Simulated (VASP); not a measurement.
## WSe2: single point with r2SCAN

WSe2:

```
CELL_PARAMETERS angstrom
3.30698 0.00000 0.00000
-1.65349 2.86393 0.00000
0.00000 0.00000 13.36755
ATOMIC_POSITIONS crystal
W 0.33333 0.66667 0.25000
W 0.66667 0.33333 0.75000
Se 0.33333 0.66667 0.62561
Se 0.66667 0.33333 0.12561
Se 0.33333 0.66667 0.87439
Se 0.66667 0.33333 0.37439
```

```json
{
 "Program": "VASP 6.6.1",
 "Task": "single point",
 "Functional": "r2SCAN",
 "Potentials or basis": "VASP PAW PBE potentials, release 64 (W_sv, Se)",
 "Cutoff": "520 eV",
 "k mesh": "12 × 12 × 2",
 "Occupations": "gaussian, width 0.02 eV",
 "Spin": "no spin polarisation"
}
```

* Pressure: 1.1 GPa
* Largest force: 0.044 eV/Å
* Band gap on the k mesh: 1.23 eV (least direct gap 1.59 eV)

Forces on the atoms (eV/Å):
```
W    0.000  0.000  0.000
W    0.000  0.000  0.000
Se   0.000  0.000 -0.044
Se   0.000  0.000 -0.044
Se   0.000  0.000  0.044
Se   0.000  0.000  0.044
```

Levels at points of the mesh, in eV from the valence-band top:
```
           k point  band 22  band 23  band 24  band 25  band 26  band 27  band 28  band 29  band 30  band 31
(0.00, 0.00, 0.00)    -1.64    -1.64    -1.38    -0.96     0.00     2.79     2.79     2.83     2.83     2.92
(0.50, 0.00, 0.00)    -2.50    -1.46    -1.40    -1.30    -1.29     2.23     2.26     2.50     2.74     3.37
(0.00, 0.00, 0.50)    -1.66    -1.66    -1.66    -0.25    -0.25     2.80     2.80     2.80     2.80     3.00
(0.50, 0.00, 0.50)    -2.58    -1.38    -1.38    -1.34    -1.34     2.24     2.24     2.64     2.64     3.71
```

Run time: 5.8 min on 1 thread of Intel(R) Xeon(R) 6975P-C (Granite Rapids), on a shared host, peak memory 0.37 GiB.

Caveat: the PAW data sets were made with another functional, which shifts forces and pressure a little; spin-orbit coupling is left out, which moves the levels of the heavy elements. A k mesh can miss the band edges.
